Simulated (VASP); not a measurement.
# NbCrC3 (Pm-3m) in VASP: notebook, part 2 of 2

VASP 6.6.1. The steps go on from the part before.

### Step 4. Relaxation of cell and atoms, PBE, collinear spin, ferromagnetic start

This run uses another cell than the first one, of 11.45 Å³/atom.

INCAR

```
  PREC = Accurate
  ENCUT = 600
  EDIFF = 1E-7
  ISMEAR = 0
  SIGMA = 0.1
  LREAL = False
  LASPH = True
  NELM = 150
  ALGO = Normal
  ISIF = 3
  LWAVE = False
  LCHARG = False
  ISPIN = 2
  MAGMOM = 0 3 0 0 0
  LORBIT = 11
  LMAXMIX = 4
  GGA = PE
  IBRION = 2
  NSW = 90
  EDIFFG = -0.04
```

KPOINTS

```
regular mesh
0
Gamma
  4 4 4
```

POSCAR

```
NbCrC3
1.0
    3.8540037900      0.0000000000      0.0000000000
    0.0000000000      3.8540037900      0.0000000000
    0.0000000000      0.0000000000      3.8540037900
Nb Cr C
1 1 3
Direct
    0.0000000000      0.0000000000      0.0000000000
    0.5000000000      0.5000000000      0.5000000000
    0.0000000000      0.5000000000      0.5000000000
    0.5000000000      0.0000000000      0.5000000000
    0.5000000000      0.5000000000      0.0000000000
```

Potentials or basis: VASP PAW PBE potentials, release 64 (Nb_sv, Cr_pv, C).

On the command line:

```
$ cat potpaw_PBE.64/Nb_sv/POTCAR potpaw_PBE.64/Cr_pv/POTCAR potpaw_PBE.64/C/POTCAR > POTCAR
$ mpirun -np 1 vasp_std > vasp.out
```

OUTCAR:

```text
PREC = Accurate
   ENCUT = 600
   EDIFF = 1E-7
   ISMEAR = 0
   LREAL = False
   LASPH = True
   NELM = 150
   ISIF = 3
   ISPIN = 2
   LORBIT = 11
   GGA = PE
   IBRION = 2
   NSW = 90
   EDIFFG = -0.04

 ion  position               nearest neighbor table
   1  0.000  0.000  0.000-
   2  0.500  0.500  0.500-   3 1.93   4 1.93   5 1.93   5 1.93   4 1.93   3 1.93
   3  0.000  0.500  0.500-   2 1.93   2 1.93
   4  0.500  0.000  0.500-   2 1.93   2 1.93
   5  0.500  0.500  0.000-   2 1.93   2 1.93

  LATTYP: Found a simple cubic cell.
 ALAT       =     3.8540037900

  Lattice vectors:

 A1 = (   3.8540037900,   0.0000000000,   0.0000000000)
 A2 = (   0.0000000000,   3.8540037900,   0.0000000000)
 A3 = (   0.0000000000,   0.0000000000,   3.8540037900)

Analysis of symmetry for initial positions (statically):
=====================================================================
[... 822 lines left out ...]

  energy without entropy =      -40.47286436  energy(sigma->0) =      -40.48028553

 E-fermi :   9.9117     XC(G=0): -12.6354

 val. band max:        9.8964359544   @ k =   0.5000   0.5000   0.0000
 cond. band min:       9.9121397861   @ k =   0.5000   0.0000   0.0000
 fundamental gap:      0.0157038317
 Fermi energy:         9.9117428850

 spin component 1

 k-point     1 :       0.0000    0.0000    0.0000
  band No.  band energies     occupation
      1     -46.6219      1.00000
      2     -33.8954      1.00000
      3     -33.8954      1.00000
      4     -33.8954      1.00000
      5     -22.5619      1.00000
      6     -22.5619      1.00000
[... 564 lines left out ...]
  FREE ENERGIE OF THE ION-ELECTRON SYSTEM (eV)
  ---------------------------------------------------
  free  energy   TOTEN  =       -40.4877067102 eV

  energy  without entropy=      -40.4728643585  energy(sigma->0) =      -40.48028553

 reached required accuracy - stopping structural energy minimisation

 total charge

# of ion       s       p       d       tot
------------------------------------------
    1        2.106   5.968   2.212  10.285
    2        0.506   6.710   4.634  11.851
    3        0.940   1.387   0.000   2.328
    4        0.940   1.387   0.000   2.328
    5        0.940   1.387   0.000   2.328
--------------------------------------------------
tot          5.433  16.840   6.846  29.119

 magnetization (x)

# of ion       s       p       d       tot
------------------------------------------
    1        0.000  -0.000   0.000   0.000
    2        0.000  -0.000   0.000   0.000
    3       -0.000  -0.000   0.000  -0.000
    4       -0.000  -0.000   0.000  -0.000
    5       -0.000  -0.000   0.000  -0.000
--------------------------------------------------
tot          0.000  -0.000   0.000   0.000
```

OSZICAR:

```text
N       E                     dE             d eps       ncg     rms          rms(c)
DAV:   1     0.399222046324E+03    0.39922E+03   -0.21868E+04   960   0.181E+03
DAV:   2    -0.190441945717E+02   -0.41827E+03   -0.40964E+03  1088   0.536E+02
[... 48 lines left out ...]
DAV:  10    -0.404877591634E+02   -0.60931E-04   -0.20188E-03  1584   0.310E-01    0.757E-02
DAV:  11    -0.404877128696E+02    0.46294E-04   -0.22106E-04  1336   0.122E-01    0.277E-02
DAV:  12    -0.404877078894E+02    0.49803E-05   -0.21376E-05  1552   0.338E-02    0.941E-03
DAV:  13    -0.404877069304E+02    0.95895E-06   -0.39467E-06  1280   0.144E-02    0.234E-03
DAV:  14    -0.404877067995E+02    0.13096E-06   -0.38251E-07  1024   0.405E-03    0.611E-04
DAV:  15    -0.404877067102E+02    0.89222E-07   -0.23572E-08   608   0.162E-03
   3 F= -.40487707E+02 E0= -.40480286E+02  d E =-.386579E+00  mag=    -0.0000
```

CONTCAR:

```text
NbCrC3
   1.00000000000000
     3.7193544486723153   -0.0000000000000000   -0.0000000000000000
     0.0000000000000000    3.7193544486723153   -0.0000000000000000
     0.0000000000000000   -0.0000000000000000    3.7193544486723153
  Nb              Cr              C
     1     1     3
Direct
     0.0000000000000000    0.0000000000000000    0.0000000000000000
     0.5000000000000000    0.5000000000000000    0.5000000000000000
     0.0000000000000000    0.5000000000000000    0.5000000000000000
     0.5000000000000000    0.0000000000000000    0.5000000000000000
     0.5000000000000000    0.5000000000000000    0.0000000000000000

  0.00000000E+00  0.00000000E+00  0.00000000E+00
  0.00000000E+00  0.00000000E+00  0.00000000E+00
  0.00000000E+00  0.00000000E+00  0.00000000E+00
  0.00000000E+00  0.00000000E+00  0.00000000E+00
  0.00000000E+00  0.00000000E+00  0.00000000E+00
```

Wall time 3 min (1 thread of Intel Xeon Platinum 8259CL at 2.50GHz (Skylake/Cascade Lake), shared host); peak memory 0.22 GiB.

What came out:

| Item | Value |
| --- | --- |
| Free energy | -40.4877 eV |
| Relaxed volume | 10.29 Å³/atom |
| Relaxed cell | a = 3.719 Å, b = 3.719 Å, c = 3.719 Å, α = 90.00°, β = 90.00°, γ = 90.00° |
| Space group after relaxing (to 0.1 Å) | Pm-3m (No. 221) |
| Energy gained by relaxing | 77.3 meV/atom |
| Ionic steps | 3 |
| Pressure after relaxing | -0.4 GPa |
| Net moment | 0.00 μB per cell |
| Valence electrons inside the program's atomic spheres | Nb 10.29; Cr 11.85; C 2.33 |

Step by step:
| step | energy change (eV) | largest force (eV/Å) | pressure (GPa) | volume (Å³) |
| --- | --- | --- | --- | --- |
| 1 | 0.0000 | 0.0000 | -19.10 | 57.24 |
| 2 | -0.0296 | 0.0000 | 26.51 | 46.67 |
| 3 | -0.3866 | 0.0000 | -0.40 | 51.45 |

Final structure:
```
Nb Cr C
1.0
     3.71935    0.00000    0.00000
     0.00000    3.71935    0.00000
     0.00000    0.00000    3.71935
Nb Cr C
1 1 3
Direct
  0.00000 0.00000 0.00000
  0.50000 0.50000 0.50000
  0.00000 0.50000 0.50000
  0.50000 0.00000 0.50000
  0.50000 0.50000 0.00000
```

Levels at points of the mesh, in eV from the Fermi level:
Spin up:
| k point | band 14 | band 15 | band 16 | band 17 | band 18 | band 19 | band 20 | band 21 | band 22 | band 23 |
| --- | --- | --- | --- | --- | --- | --- | --- | --- | --- | --- |
| (0.00, 0.00, 0.00) | -1.82 | -1.82 | -1.82 | -1.05 | -1.05 | -0.14 | -0.14 | -0.14 | 0.76 | 0.76 |
| (0.50, 0.00, 0.00) | -4.13 | -3.86 | -3.86 | -1.87 | -1.20 | 0.00 | 0.69 | 0.69 | 0.92 | 2.58 |
| (0.50, 0.50, 0.00) | -4.93 | -4.93 | -1.22 | -1.21 | -1.21 | -0.11 | -0.02 | 0.81 | 0.81 | 1.44 |
| (0.50, 0.50, 0.50) | -6.12 | -4.94 | -4.94 | 0.91 | 0.91 | 1.56 | 1.56 | 1.56 | 1.96 | 1.96 |
Spin down:
| k point | band 16 | band 17 | band 18 | band 19 | band 20 | band 21 |
| --- | --- | --- | --- | --- | --- | --- |
| (0.00, 0.00, 0.00) | -1.82 | -1.05 | -1.05 | -0.14 | -0.14 | -0.14 |
| (0.50, 0.00, 0.00) | -3.86 | -1.87 | -1.20 | 0.00 | 0.69 | 0.69 |
| (0.50, 0.50, 0.00) | -1.22 | -1.21 | -1.21 | -0.11 | -0.02 | 0.81 |
| (0.50, 0.50, 0.50) | -4.94 | 0.91 | 0.91 | 1.56 | 1.56 | 1.56 |

Caveat: the k points lie up to 0.42 Å⁻¹ apart in the final cell.

### Step 5. Relaxation of cell and atoms, PBE

This run uses another cell than the first one, of 10.32 Å³/atom.

INCAR

```
SYSTEM = NbCrC3
ALGO = Normal ; EDIFF = 1E-7
EDIFFG = -0.01 ; ENCUT = 600
GGA = PE ; IBRION = 2
ISIF = 3 ; ISMEAR = 0
LASPH = .TRUE. ; LCHARG = .FALSE.
LREAL = .FALSE. ; LWAVE = .FALSE.
NELM = 100 ; NSW = 100
PREC = Accurate ; SIGMA = 0.1
```

KPOINTS

```
k-points
0
G
  10 10 10
  0 0 0
```

Changes to POSCAR since step 4:

```diff
@@ -2,5 +2,5 @@
 1.0
-    3.8540037900      0.0000000000      0.0000000000
-    0.0000000000      3.8540037900      0.0000000000
-    0.0000000000      0.0000000000      3.8540037900
+    3.7232970283      0.0000000000      0.0000000000
+    0.0000000000      3.7232970283      0.0000000000
+    0.0000000000      0.0000000000      3.7232970283
 Nb Cr C
```

Potentials or basis: VASP PAW PBE potentials, release 64 (Nb_sv, Cr_pv, C).

On the command line:

```
$ cat potpaw_PBE.64/Nb_sv/POTCAR potpaw_PBE.64/Cr_pv/POTCAR potpaw_PBE.64/C/POTCAR > POTCAR
$ mpirun -np 1 vasp_std > vasp.out
```

OUTCAR:

```text
SYSTEM = NbCrC3
   EDIFF = 1E-7
   EDIFFG = -0.01
   ENCUT = 600
   GGA = PE
   IBRION = 2
   ISIF = 3
   ISMEAR = 0
   LASPH = .TRUE.
   LREAL = .FALSE.
   NELM = 100
   NSW = 100
   PREC = Accurate

 ion  position               nearest neighbor table
   1  0.000  0.000  0.000-
   2  0.500  0.500  0.500-   3 1.86   4 1.86   5 1.86   5 1.86   4 1.86   3 1.86
   3  0.000  0.500  0.500-   2 1.86   2 1.86
   4  0.500  0.000  0.500-   2 1.86   2 1.86
   5  0.500  0.500  0.000-   2 1.86   2 1.86

  LATTYP: Found a simple cubic cell.
 ALAT       =     3.7232970283

  Lattice vectors:

 A1 = (   3.7232970283,   0.0000000000,   0.0000000000)
 A2 = (   0.0000000000,   3.7232970283,   0.0000000000)
 A3 = (   0.0000000000,   0.0000000000,   3.7232970283)

Analysis of symmetry for initial positions (statically):
=====================================================================
 Subroutine PRICEL returns:
 Original cell was already a primitive cell.

 Routine SETGRP: Setting up the symmetry group for a
 simple cubic supercell.

[... 178 lines left out ...]
  FORCE on cell =-STRESS in cart. coord.  units (eV):
  Direction    XX          YY          ZZ          XY          YZ          ZX
  --------------------------------------------------------------------------------------
  -------------------------------------------------------------------------------------
  Total       -0.1090222     -0.1090222     -0.1090222      0.0000000     -0.0000000      0.0000000
  in kB       -3.3840951     -3.3840951     -3.3840951      0.0000000     -0.0000000      0.0000000
  external PRESSURE =      -3.3840951 kB  Pullay stress =       0.0000000 kB
[... 65 lines left out ...]
--------------------------------------- Ionic step        3  -------------------------------------------

 number of electron      37.0000015 magnetization

 Free energy of the ion-electron system (eV)
  ---------------------------------------------------
  ext. energy  EPLUGINS =         0.00000000
  ---------------------------------------------------
  free energy    TOTEN  =       -40.42179632 eV

  energy without entropy =      -40.40416693  energy(sigma->0) =      -40.41298162

 E-fermi :   9.9149     XC(G=0): -12.6267

 val. band max:        9.9107648526   @ k =   0.3000   0.3000   0.2000
 cond. band min:       9.9387065489   @ k =   0.5000   0.4000   0.3000
 fundamental gap:      0.0279416963
 Fermi energy:         9.9149236521

 k-point     1 :       0.0000    0.0000    0.0000
  band No.  band energies     occupation
      1     -46.6143      2.00000
      2     -33.9724      2.00000
      3     -33.9724      2.00000
      4     -33.9724      2.00000
      5     -22.5561      2.00000
      6     -22.5561      2.00000
[... 589 lines left out ...]
     21      10.2806      0.00000
     22      10.4982      0.00000

 [... further k-points ...]

------------------------ aborting loop because EDIFF is reached ----------------------------------------

  FORCE on cell =-STRESS in cart. coord.  units (eV):
  Direction    XX          YY          ZZ          XY          YZ          ZX
  --------------------------------------------------------------------------------------
  -------------------------------------------------------------------------------------
  Total        0.0003622      0.0003622      0.0003622      0.0000000      0.0000000     -0.0000000
  in kB        0.0112583      0.0112583      0.0112583      0.0000000      0.0000000     -0.0000000
  external PRESSURE =       0.0112583 kB  Pullay stress =       0.0000000 kB
[... 20 lines left out ...]
  FREE ENERGIE OF THE ION-ELECTRON SYSTEM (eV)
  ---------------------------------------------------
  free  energy   TOTEN  =       -40.4217963201 eV

  energy  without entropy=      -40.4041669268  energy(sigma->0) =      -40.41298162

 reached required accuracy - stopping structural energy minimisation
```

OSZICAR:

```text
N       E                     dE             d eps       ncg     rms          rms(c)
DAV:   1     0.434279089797E+03    0.43428E+03   -0.22056E+04  2464   0.198E+03
[... 34 lines left out ...]
DAV:   4    -0.404218236165E+02    0.10939E-03   -0.11346E-03  3236   0.222E-01    0.441E-02
DAV:   5    -0.404217955958E+02    0.28021E-04   -0.19483E-04  4360   0.118E-01    0.145E-02
DAV:   6    -0.404217967649E+02   -0.11691E-05   -0.16613E-05  3632   0.213E-02    0.105E-02
DAV:   7    -0.404217968389E+02   -0.74029E-07   -0.91948E-06  4288   0.157E-02    0.359E-03
DAV:   8    -0.404217963940E+02    0.44496E-06   -0.28356E-06  4702   0.101E-02    0.146E-03
DAV:   9    -0.404217962799E+02    0.11403E-06   -0.18257E-07  1796   0.353E-03    0.254E-04
DAV:  10    -0.404217963201E+02   -0.40175E-07   -0.24127E-08  1334   0.187E-03
   3 F= -.40421796E+02 E0= -.40412982E+02  d E =-.789524E-04
```

CONTCAR:

```text
NbCrC3
   1.00000000000000
     3.7214618545178477    0.0000000000000000    0.0000000000000000
     0.0000000000000000    3.7214618545178477    0.0000000000000000
     0.0000000000000000   -0.0000000000000000    3.7214618545178477
  Nb              Cr              C
     1     1     3
Direct
     0.0000000000000000    0.0000000000000000    0.0000000000000000
     0.5000000000000000    0.5000000000000000    0.5000000000000000
     0.0000000000000000    0.5000000000000000    0.5000000000000000
     0.5000000000000000    0.0000000000000000    0.5000000000000000
     0.5000000000000000    0.5000000000000000    0.0000000000000000

  0.00000000E+00  0.00000000E+00  0.00000000E+00
  0.00000000E+00  0.00000000E+00  0.00000000E+00
  0.00000000E+00  0.00000000E+00  0.00000000E+00
  0.00000000E+00  0.00000000E+00  0.00000000E+00
  0.00000000E+00  0.00000000E+00  0.00000000E+00
```

Run time: 3.8 min. Hardware: 1 thread of Intel Xeon Platinum 8259CL at 2.50GHz (Skylake/Cascade Lake), shared host; peak memory 0.24 GiB.

Results:

* Free energy: -40.4218 eV
* Relaxed volume: 10.31 Å³/atom
* Relaxed cell: a = 3.721 Å, b = 3.721 Å, c = 3.721 Å, α = 90.00°, β = 90.00°, γ = 90.00°
* Space group after relaxing (to 0.1 Å): Pm-3m (No. 221)
* Energy gained by relaxing: 0.0 meV/atom
* Ionic steps: 3
* Pressure after relaxing: 0.0 GPa
* Band gap on the k mesh: zero (an odd number of electrons rules out a gap without spin polarisation)

Final structure:
```xyz
5
Lattice="3.7215 0.0000 0.0000 0.0000 3.7215 0.0000 0.0000 0.0000 3.7215" Properties=species:S:1:pos:R:3 pbc="T T T"
Nb    0.0000    0.0000    0.0000
Cr    1.8607    1.8607    1.8607
C     0.0000    1.8607    1.8607
C     1.8607    0.0000    1.8607
C     1.8607    1.8607    0.0000
```

Caveat: the run has no spin polarisation. Spin polarisation is off, so any magnetic state and its effect on volume and gap are missing.
